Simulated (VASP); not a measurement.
The system is In3GaP4.

```xyz
8
Lattice="4.0893 0.0000 0.0000 0.0000 4.0893 0.0000 0.0000 0.0000 11.6325" Properties=species:S:1:pos:R:3 pbc="T T T"
Ga    0.0000    0.0000    0.0000
P     0.0000    2.0447    1.2806
P     2.0447    0.0000    4.3074
P     0.0000    2.0447    7.3251
P     2.0447    0.0000   10.3519
In    2.0447    2.0447    2.7995
In    0.0000    0.0000    5.8163
In    2.0447    2.0447    8.8330
```

Base run:

- Program: VASP 6.6.1
- Functional: PBE0
- Potentials or basis: VASP PAW PBE potentials, release 64 (Ga_d, P, In_d)
- Cutoff: 520 eV
- k mesh: 4 × 4 × 2
- Occupations: gaussian, width 0.01 eV
- Spin: no spin polarisation

Its results: band gap on the k mesh 2.20 eV; pressure -0.4 GPa; largest force 0.053 eV/Å.

The run is repeated on the same cell with these changes: functional from PBE0 to HSE06. What comes out?

Band gap on the k mesh 1.53 eV; pressure -0.1 GPa; largest force 0.049 eV/Å.

Caveats: the PAW data sets were made with another functional, which shifts forces and pressure a little; spin-orbit coupling is left out, which moves the levels of the heavy elements.

A k mesh can miss the band edges.

Wall time of the runs with 8 atoms in the input: HSE06 single point, 14 min; PBE0 single point, 14 min. They ran on 4 MPI ranks of Intel Xeon 6975P-C (Granite Rapids). Launch command: `mpirun -np 4 vasp_std > vasp.out`. This isn't a like-for-like benchmark. The hosts were shared with other jobs.
